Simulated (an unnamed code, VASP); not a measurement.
## MgF2 in VASP and in the unnamed code

The input INCAR:

```
PREC = Accurate
ENCUT = 600
EDIFF = 1E-6
ISMEAR = -1
SIGMA = 0.1
LREAL = False
LASPH = True
NELM = 120
ALGO = Normal
ISIF = 2
LWAVE = False
LCHARG = True
GGA = CA
LELF = True
LVHAR = True
NBANDS = 25
GGA_COMPAT = False
```

File KPOINTS:

```
regular mesh
0
Gamma
  7 7 10
```

Contents of POSCAR:

```
MgF2
1.0
    4.4568346157      0.0000000000      0.0000000000
    0.0000000000      4.4568346157      0.0000000000
    0.0000000000      0.0000000000      2.9588684384
Mg F
2 4
Direct
    0.0000000000      0.0000000000      0.0000000000
    0.5000000000      0.5000000000      0.5000000000
    0.3021189815      0.3021189815      0.0000000000
    0.6978810185      0.6978810185      0.0000000000
    0.8021189815      0.1978810185      0.5000000000
    0.1978810185      0.8021189815      0.5000000000
```

Input for the unnamed code:

```yaml
crystal:
  lattice:
    - [4.4568346157, 0.0, 0.0]
    - [0.0, 4.4568346157, 0.0]
    - [0.0, 0.0, 2.9588684384]
  atoms:
    - { symbol: Mg, position: [0.0, 0.0, 0.0] }
    - { symbol: Mg, position: [0.5, 0.5, 0.5] }
    - { symbol: F, position: [0.3021189815, 0.3021189815, 0.0] }
    - { symbol: F, position: [0.6978810185, 0.6978810185, 0.0] }
    - { symbol: F, position: [0.8021189815, 0.1978810185, 0.5] }
    - { symbol: F, position: [0.1978810185, 0.8021189815, 0.5] }
kpoints:
  mp_grid: { grid: [7, 7, 10] }
scf:
  occupations: { method: fermi_dirac, width: 0.1 }
hamiltonian:
  xc: lda
  pseudopotentials: { kind: paw }
output:
  forces: true
  stress: true
  eigenvalues: true
  populations: true
  write_density: true
  write_potential: true
  elf: true
  volumetric_format: npy
```

Change from the starting cell: volume scaled by 0.94, PAW files.

Alike in both runs: task single point; functional LDA; k mesh 7 × 7 × 10; occupations fermi-dirac, width 0.1 eV; no spin polarisation.

|  | VASP | unnamed code |
| --- | --- | --- |
| version | VASP 6.6.1 | unnamed code |
| potentials or method | VASP PAW LDA potentials, release 64 (Mg, F) | PAW with the unnamed code's default frozen-core files, scalar-relativistic |
| plane-wave cutoff (eV) | 600 | 420 |
| valence electrons in the cell | 32 | 48 |

The unnamed code gave:

| Item | Value |
| --- | --- |
| gap on the k mesh at the Fermi level (eV) | 7.54 |
| pressure (GPa) | 7.9 |
| traceless stress, the component that is largest in VASP (GPa) | 0.03 |
| rms of the force components (eV/Å) | 0.001 |

Task: Which values does VASP return?

Result: gap on the k mesh at the Fermi level (eV): 7.50; pressure (GPa): 5.9; traceless stress, the component that is largest in VASP (GPa): 0.23; rms of the force components (eV/Å): 0.005.

LDA's correlation is that of Perdew and Zunger in VASP and of Perdew and Wang (1992) in the unnamed code. Atom by atom the forces differ by 0.006 eV/Å (rms over components). VASP's potentials hold 32 valence electrons a cell and the unnamed code's 48, so a difference there can come from the potentials and not from the codes.

Cost of the runs:

|  | VASP | unnamed code |
| --- | --- | --- |
| wall time | not given | 3.5 s |
| run on | 1 core | 2 threads |
| processor | Intel Xeon 6975P-C (Granite Rapids) | Arm Neoverse V1 |
| launch command | `mpirun -np 1 vasp_std > vasp.out` | `dft run input.yaml --threads 2 --pin off --max-ram 5120MiB --backend cpu --events-out ev --progress --plain --runs-dir out` |

Each run was timed once on a host shared with other jobs, which can slow it. A time includes anything else that the run computed. The unnamed code was a development build.
